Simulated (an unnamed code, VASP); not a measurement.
# One calculation of CdW2, two programs

```
Cd W
1.0
     1.53095    0.88389    6.94475
    -1.53095    0.88389    6.94475
     0.00000   -1.76779    6.94475
Cd W
1 2
Direct
  0.00000 0.00000 0.00000
  0.79013 0.79013 0.79013
  0.20987 0.20987 0.20987
```

Alike in both runs: functional PBE; k mesh 6 × 6 × 6; occupations gaussian, width 0.1 eV; no spin polarisation.

The unnamed code relaxed the structure, and its values are those at the end. VASP's run is a single point on that final structure, the one shown.

```csv
,VASP,unnamed code
version,VASP 6.6.1,unnamed code
potentials or method,"VASP PAW PBE potentials, release 64 (Cd, W_sv)","scalar-relativistic, plane waves, PAW"
plane-wave cutoff (eV),520,420
valence electrons in the cell,40,48
```

```tsv
	VASP	unnamed code	unnamed code less VASP
gap on the k mesh at the Fermi level (eV)	none	none	-
pressure (GPa)	0.7	0.0	-0.63
rms of the force components (eV/Å)	0.037	0.009	-0.0281
```

A gap of «none» marks a metal or a gap that the smearing closes. VASP's potentials hold 40 valence electrons a cell and the unnamed code's 48, so a difference there can come from the potentials and not from the codes.

The k mesh is coarse, so the values compare programs but aren't converged. Neither program's run includes spin-orbit coupling.

Cost of the runs:

|  | unnamed code | VASP |
| --- | --- | --- |
| wall time | 62 s | not given |
| run on | 1 thread | 1 core |
| processor | Intel Xeon Platinum 8259CL (Skylake/Cascade Lake) | Intel Xeon 8259CL |
| launch command | `dft run input.yaml --threads 1 --pin off --max-ram 2560MiB --backend cpu --events-out ev --progress --plain --runs-dir out` | `mpirun -np 1 vasp_std > vasp.out` |

Each run was timed once on a host shared with other jobs, which can slow it. The unnamed code's time covers its whole relaxation, of 16 steps. The unnamed code was a development build.
